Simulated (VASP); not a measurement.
Write the native input for VASP 6.6.1 that does the following.

| Property | Result |
| --- | --- |
| Task | relaxation of cell and atoms |
| Functional | PBE |
| Potentials or basis | VASP PAW PBE potentials, release 64 (Se) |
| Cutoff | 600 eV |
| k mesh | 7 × 7 × 6 |
| Occupations | fermi-dirac, width 0.05 eV |
| Spin | no spin polarisation |
| Dipole correction | no |
| Further INCAR settings | ALGO = Normal; EDIFF = 1e-07; IBRION = 2; EDIFFG = -0.01; NSW = 60; ISIF = 3 |

The structure of Se lies in POSCAR:

```
Se
1.0
    4.3662000000      0.0000000000      0.0000000000
   -2.1831000000      3.7812401180      0.0000000000
    0.0000000000      0.0000000000      4.9536000000
Se
3
Direct
    0.7746000000      0.7746000000      0.0000000000
    0.0000000000      0.2254000000      0.6666666667
    0.2254000000      0.0000000000      0.3333333333
```

These files were run (other wordings do the same):

INCAR

```
PREC = Accurate
ENCUT = 600
EDIFF = 1E-7
ISMEAR = -1
SIGMA = 0.05
LREAL = False
LASPH = True
NELM = 60
ALGO = Normal
ISIF = 3
LWAVE = False
LCHARG = False
GGA = PE
IBRION = 2
NSW = 60
EDIFFG = -0.01
```

KPOINTS

```
regular mesh
0
Gamma
  7 7 6
```

Potentials or basis: VASP PAW PBE potentials, release 64 (Se).

Launch:

```console
$ cat potpaw_PBE.64/Se/POTCAR > POTCAR
$ mpirun -np 1 vasp_std > vasp.out
```

Results of the run:

```
Relaxed volume                        : 29.73 Å³/atom
Relaxed cell                          : a = 4.517 Å, b = 4.517 Å, c = 5.047 Å, α = 90.00°, β = 90.00°, γ = 120.00°
Space group after relaxing (to 0.1 Å) : P3_121 (No. 152)
Energy gained by relaxing             : 13.5 meV/atom
Ionic steps                           : 16
Pressure after relaxing               : 0.0 GPa
Band gap on the k mesh                : 1.19 eV (least direct gap 1.40 eV)
```

Run time: 3.9 min on 1 thread of AMD EPYC 9R45 96-Core Processor (Zen 5), on a shared host, peak memory 0.21 GiB.
